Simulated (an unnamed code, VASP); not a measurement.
One calculation of Co, two programs

The input INCAR:

```
SYSTEM = Co
PREC = Accurate
ENCUT = 690
EDIFF = 1E-6
ISMEAR = -1
SIGMA = 0.05
LREAL = .False.
LASPH = .True.
NELM = 200
ALGO = Normal
ISIF = 2
LWAVE = .False.
LCHARG = .True.
ISPIN = 2
MAGMOM = 2 2 2 2 2 2
LORBIT = 11
LMAXMIX = 4
GGA = PE
LELF = .True.
LVHAR = .True.
NBANDS = 64
GGA_COMPAT = .False.
```

The input KPOINTS:

```
regular mesh
0
Gamma
  7 7 7
  0 0 0
```

File POSCAR:

```
Co
1.0
    0.0000000000      3.2386794787      3.2386794787
    3.2386794787      0.0000000000      3.2386794787
    3.2386794787      3.2386794787      0.0000000000
Co
6
Direct
    0.1250000000      0.1250000000      0.1250000000
    0.6250000000      0.1250000000      0.1250000000
    0.1250000000      0.6250000000      0.1250000000
    0.1250000000      0.1250000000      0.6250000000
    0.5000000000      0.5000000000      0.5000000000
    0.7500000000      0.7500000000      0.7500000000
```

input.yaml

```yaml
crystal:
  lattice:
    - [0.0, 3.2386794787, 3.2386794787]
    - [3.2386794787, 0.0, 3.2386794787]
    - [3.2386794787, 3.2386794787, 0.0]
  atoms:
    - { symbol: Co, position: [0.125, 0.125, 0.125], spin: 2.0 }
    - { symbol: Co, position: [0.625, 0.125, 0.125], spin: 2.0 }
    - { symbol: Co, position: [0.125, 0.625, 0.125], spin: 2.0 }
    - { symbol: Co, position: [0.125, 0.125, 0.625], spin: 2.0 }
    - { symbol: Co, position: [0.5, 0.5, 0.5], spin: 2.0 }
    - { symbol: Co, position: [0.75, 0.75, 0.75], spin: 2.0 }
hamiltonian:
  xc: pbe
  pseudopotentials: { kind: paw }
magnetization:
  spin_polarized: true
kpoints:
  mp_grid: { grid: [7, 7, 7] }
scf:
  occupations: { method: fermi_dirac, width: 0.05 }
output:
  forces: true
  stress: true
  eigenvalues: true
```

Alike in both runs: task single point; functional PBE; k mesh 7 × 7 × 7; occupations fermi-dirac, width 0.05 eV; collinear spin.

|  | VASP | unnamed code |
| --- | --- | --- |
| version | VASP 6.6.1 | unnamed code |
| potentials or method | VASP PAW PBE potentials, release 64 (Co_sv) | unnamed-code PAW |
| plane-wave cutoff (eV) | 690 | 420 |
| valence electrons in the cell | 102 | 102 |

```csv
,VASP,unnamed code,unnamed code less VASP
gap on the k mesh at the Fermi level (eV),none,none,-
pressure (GPa),1.1,2.3,+1.17
net moment per atom (μB),1.66,1.66,+0.002
size of the moment on the site where the two differ most (μB),1.70,1.71,+0.006
```

Site moments also hang on the region over which each program counts them. A gap of «none» marks a metal or a gap that the smearing closes.

How long it took:

- unnamed code: 17 s of wall time on 2 threads of an Intel Xeon Platinum 8259CL (Skylake/Cascade Lake), started by `dft run input.yaml --threads 2 --pin off --max-ram 5120MiB --backend cpu --events-out ev --progress --plain --runs-dir out`.

Each run was timed once on a shared host, so it is rough. A run may also have computed things that aren't shown. The unnamed code was a development build. These times show the scale of the cost.
